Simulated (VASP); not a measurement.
Here is a VASP 6.6.1 calculation.

Contents of INCAR:

```
SYSTEM = W5C
  ALGO = Normal
  EDIFF = 1E-6
  ENCUT = 600
  GGA = PE
  GGA_COMPAT = .False.
  ISIF = 2
  ISMEAR = 0
  LASPH = .True.
  LCHARG = .True.
  LELF = .True.
  LREAL = .False.
  LVHAR = .True.
  LWAVE = .False.
  NBANDS = 46
  NELM = 120
  PREC = Accurate
  SIGMA = 0.2
```

File KPOINTS:

```
k-points
0
Gamma
  4 4 4
  0 0 0
```

POSCAR

```
W5C
1.0
    0.0000000000      3.6768653333      3.6768653333
    3.6768653333      0.0000000000      3.6768653333
    3.6768653333      3.6768653333      0.0000000000
W C
5 1
Direct
    0.3752473051      0.3752473051      0.3752473051
    0.3752473051      0.3752473051      0.8742580848
    0.3752473051      0.8742580848      0.3752473051
    0.8742580848      0.3752473051      0.3752473051
    0.0000000000      0.0000000000      0.0000000000
    0.7500000000      0.7500000000      0.7500000000
```

Potentials or basis: VASP PAW PBE potentials, release 64 (W_sv, C).

Command:

```sh
$ cat potpaw_PBE.64/W_sv/POTCAR potpaw_PBE.64/C/POTCAR > POTCAR
$ mpirun -np 1 vasp_std > vasp.out
```

Question: Predict the band gap on the k mesh.

Answer: Zero (bands 37 and 38 overlap by 1.60 eV).

Question: Predict the largest force.

Answer: 0.009 eV/Å.

Question: What does it give for the pressure?

Answer: 0.5 GPa.

Forces on the atoms (eV/Å):
```
W   -0.005 -0.005 -0.005
W    0.005  0.005 -0.005
W    0.005 -0.005  0.005
W   -0.005  0.005  0.005
W    0.000  0.000  0.000
C    0.000  0.000  0.000
```

Caveat: the k points lie up to 0.37 Å⁻¹ apart, too coarse for converged energies and pressures of a metal; spin-orbit coupling is left out, which moves the levels of the heavy elements.

Cost: the PBE single point behind this (6 atoms in its input) needed 60 s of wall time on one MPI rank of Intel Xeon 8481C. The host was shared with other jobs.
